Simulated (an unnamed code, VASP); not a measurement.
TaN in VASP and in the unnamed code

INCAR

```
SYSTEM = TaN
  PREC = Accurate
  ENCUT = 700
  EDIFF = 1E-6
  ISMEAR = 0
  SIGMA = 0.15
  LREAL = .FALSE.
  LASPH = .TRUE.
  NELM = 120
  ALGO = Normal
  ISIF = 2
  LWAVE = .FALSE.
  LCHARG = .TRUE.
  GGA = PE
  LELF = .TRUE.
  LVHAR = .TRUE.
  NBANDS = 26
  GGA_COMPAT = .FALSE.
```

The input KPOINTS:

```
Automatic mesh
0
G
  18 18 8
  0 0 0
```

Contents of POSCAR:

```
TaN
1.0
    3.0247027750      0.0000000000      0.0000000000
   -1.5123513875      2.6194694420      0.0000000000
    0.0000000000      0.0000000000      6.0965909133
Ta N
2 2
Direct
    0.3333333333      0.6666666667      0.0304880884
    0.6666666667      0.3333333333      0.5304880884
    0.3333333333      0.6666666667      0.3545119116
    0.6666666667      0.3333333333      0.8545119116
```

Input for the unnamed code:

```yaml
crystal:
  lattice:
    - [3.024702775, 0.0, 0.0]
    - [-1.5123513875, 2.619469442, 0.0]
    - [0.0, 0.0, 6.0965909133]
  atoms:
    - { symbol: Ta, position: [0.3333333333, 0.6666666667, 0.0304880884] }
    - { symbol: Ta, position: [0.6666666667, 0.3333333333, 0.5304880884] }
    - { symbol: "N", position: [0.3333333333, 0.6666666667, 0.3545119116] }
    - { symbol: "N", position: [0.6666666667, 0.3333333333, 0.8545119116] }
basis:
  ecutwfc: 520.0
kpoints:
  mp_grid: { grid: [18, 18, 8] }
hamiltonian:
  xc: pbe
  pseudopotentials: { kind: paw, paw: { folder: soft_1 } }
scf:
  occupations: { method: gaussian, width: 0.15 }
output:
  forces: true
  stress: true
  eigenvalues: true
```

Alike in both runs: task single point; functional PBE; k mesh 18 × 18 × 8; occupations gaussian, width 0.15 eV; no spin polarisation.

|  | VASP | unnamed code |
| --- | --- | --- |
| version | VASP 6.6.1 | unnamed code |
| potentials or method | VASP PAW PBE potentials, release 64 (Ta_sv_GW, N) | scalar-relativistic, plane waves, PAW |
| plane-wave cutoff (eV) | 700 | 520 |
| valence electrons in the cell | 36 | 36 |

VASP gave:

```
gap on the k mesh at the Fermi level (eV)                     : none
pressure (GPa)                                                : 23.1
traceless stress, the component that is largest in VASP (GPa) : -7.29
rms of the force components (eV/Å)                            : 0.502
```

Q: Which values does the unnamed code return?

A: gap on the k mesh at the Fermi level (eV): none; pressure (GPa): 22.9; traceless stress, the component that is largest in VASP (GPa): -7.52; rms of the force components (eV/Å): 0.499.

Atom by atom the forces differ by 0.002 eV/Å (rms over components). A gap of «none» marks a metal or a gap that the smearing closes.

Neither program's run includes spin-orbit coupling.

Time and hardware:

|  | VASP | unnamed code |
| --- | --- | --- |
| wall time | not given | 20 s |
| run on | 1 core | 2 threads |
| processor | AMD EPYC 9R45 (Zen 5) | Arm Neoverse N1 |
| launch command | `mpirun -np 1 vasp_std > vasp.out` | `dft run input.yaml --threads 2 --pin off --max-ram 4096MiB --backend cpu --events-out ev --progress --plain --runs-dir out` |

Each run was timed once on a shared host, so it is rough. A run may also have computed things that aren't shown. The unnamed code was a development build.
